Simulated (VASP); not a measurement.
A run of VASP 6.6.1 is set up as follows.

INCAR

```
SYSTEM = Ta
  ALGO = Normal
  EDIFF = 1E-8
  ENCUT = 600
  GGA = CA
  IBRION = 6
  ISIF = 3
  ISMEAR = -1
  LASPH = .True.
  LCHARG = .True.
  LREAL = .False.
  LWAVE = .False.
  NELM = 60
  NFREE = 2
  NSW = 1
  POTIM = 0.015
  PREC = Accurate
  SIGMA = 0.15
```

File KPOINTS:

```
k-points
0
Gamma
  20 20 20
  0 0 0
```

POSCAR

```
Ta
1.0
   -1.6158551899      1.6158551899      1.6158551899
    1.6158551899     -1.6158551899      1.6158551899
    1.6158551899      1.6158551899     -1.6158551899
Ta
1
Direct
    0.0000000000      0.0000000000      0.0000000000
```

Potentials or basis: VASP PAW LDA potentials, release 64 (Ta_pv).

Command:

```sh
$ cat potpaw_LDA.64/Ta_pv/POTCAR > POTCAR
$ mpirun -np 1 vasp_std > vasp.out
```

**Question.** What does it give for the elastic constants C11, C12, C44?

**Answer.** 327, 195, 72 GPa.

**Question.** Estimate the Voigt bulk modulus.

**Answer.** 239 GPa.

Elastic tensor in Voigt notation (GPa, in the Cartesian axes of the cell as first typed):
```
327 195 195   0   0   0
195 327 195   0   0   0
195 195 327   0   0   0
  0   0   0  72   0   0
  0   0   0   0  72   0
  0   0   0   0   0  72
```

Pressure term: the cell is under a pressure of 5.9 GPa, the mean of the first three numbers on the first "in kB" line of OUTCAR. With IBRION = 6, VASP's tables follow a convention in which the nine constants of the upper-left block (C11, C12, …, C33) lack the cell's pressure, while stability, moduli and sound speeds follow from the slopes of stress against strain, which include it. So 5.9 GPa was added to those nine, and the others, such as C44, are unchanged. That makes C11 327 GPa in place of 321, and the Voigt bulk modulus 239 GPa in place of 233.

Caveat: the cell is under stress, which shifts elastic constants.

Run time: the LDA elastic-constant run behind this took 34 min of wall time on one MPI rank of AMD EPYC 7R43 (Zen 3). The host was shared with other jobs, which can slow a run.
